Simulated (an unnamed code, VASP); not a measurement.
# Two plane-wave programs on HgTe

Contents of POSCAR:

```
HgTe
1.0
    0.0000000000      3.1586570750      3.1586570750
    3.1586570750      0.0000000000      3.1586570750
    3.1586570750      3.1586570750      0.0000000000
Hg Te
1 1
Direct
    0.0000000000      0.0000000000      0.0000000000
    0.5000000000      0.5000000000      0.5000000000
```

The input INCAR.step1:

```
PREC     = Accurate       # precision mode
ENCUT    = 450            # plane-wave cutoff, eV
EDIFF    = 1E-5           # SCF threshold, eV
ISMEAR   = -1             # smearing method
SIGMA    = 0.05           # smearing width, eV
LREAL    = False          # projectors in reciprocal space
LASPH    = True           # aspherical terms in the spheres
NELM     = 300            # most SCF steps
ALGO     = All            # electronic algorithm
ISIF     = 2              # what is computed and relaxed
LWAVE    = True           # write WAVECAR
NBANDS   = 16             # bands
GGA      = PE             # functional
GGA_COMPAT= False        
ISEARCH  = 1            
KPAR     = 4
```

File INCAR.step2:

```
PREC     = Accurate       # precision mode
ENCUT    = 450            # plane-wave cutoff, eV
EDIFF    = 1E-6           # SCF threshold, eV
ISMEAR   = -1             # smearing method
SIGMA    = 0.05           # smearing width, eV
LREAL    = False          # projectors in reciprocal space
LASPH    = True           # aspherical terms in the spheres
NELM     = 300            # most SCF steps
ALGO     = All            # electronic algorithm
ISIF     = 2              # what is computed and relaxed
LWAVE    = False          # write WAVECAR
LCHARG   = True           # write CHGCAR
GGA      = PE             # functional
LHFCALC  = True           # exact exchange
AEXX     = 0.25           # exact-exchange fraction
PRECFOCK = Normal       
LVHAR    = True         
NBANDS   = 16             # bands
ISTART   = 1            
GGA_COMPAT= False        
ISEARCH  = 1            
KPAR     = 4
```

Contents of KPOINTS:

```
Automatic mesh
0
Gamma
  4 4 4
```

Contents of input.yaml:

```yaml
crystal:
  lattice:
    - [0.0, 3.158657075, 3.158657075]
    - [3.158657075, 0.0, 3.158657075]
    - [3.158657075, 3.158657075, 0.0]
  atoms:
    - { symbol: Hg, position: [0.0, 0.0, 0.0] }
    - { symbol: Te, position: [0.5, 0.5, 0.5] }
hamiltonian:
  xc: pbe0
  pseudopotentials: { kind: paw }
kpoints:
  mp_grid: { grid: [4, 4, 4] }
scf:
  occupations: { method: fermi_dirac, width: 0.05 }
output:
  forces: true
  stress: true
  eigenvalues: true
  write_density: true
  write_potential: true
  elf: true
  volumetric_format: npy
```

Alike in both runs: task single point; functional PBE0; k mesh 4 × 4 × 4; occupations fermi-dirac, width 0.05 eV; no spin polarisation.

|  | VASP | unnamed code |
| --- | --- | --- |
| version | VASP 6.6.1 | unnamed code |
| potentials or method | VASP PAW PBE potentials, release 64 (Hg, Te) | unnamed-code PAW |
| plane-wave cutoff (eV) | 450 | 420 |
| valence electrons in the cell | 18 | 36 |

|  | VASP | unnamed code | unnamed code less VASP |
| --- | --- | --- | --- |
| gap on the k mesh at the Fermi level (eV) | none | none | - |
| pressure (GPa) | -4.0 | -3.9 | +0.13 |

A gap of «none» marks a metal or a gap that the smearing closes. VASP's potentials hold 18 valence electrons a cell and the unnamed code's 36, so a difference there can come from the potentials and not from the codes.

The k mesh is coarse, so the values compare programs but aren't converged. Neither program's run includes spin-orbit coupling.

How long it took:

- unnamed code: 6.5 s of wall time on 2 threads of an AMD EPYC 9B45 (Zen 5), started by `dft run input.yaml --threads 2 --pin off --max-ram 5632MiB --backend cpu --events-out ev --progress --plain --runs-dir out`.

Each time is that of a single run on a shared host, so it is rough. A time includes anything else that the run computed. The unnamed code was a development build. These times show the scale of the cost.
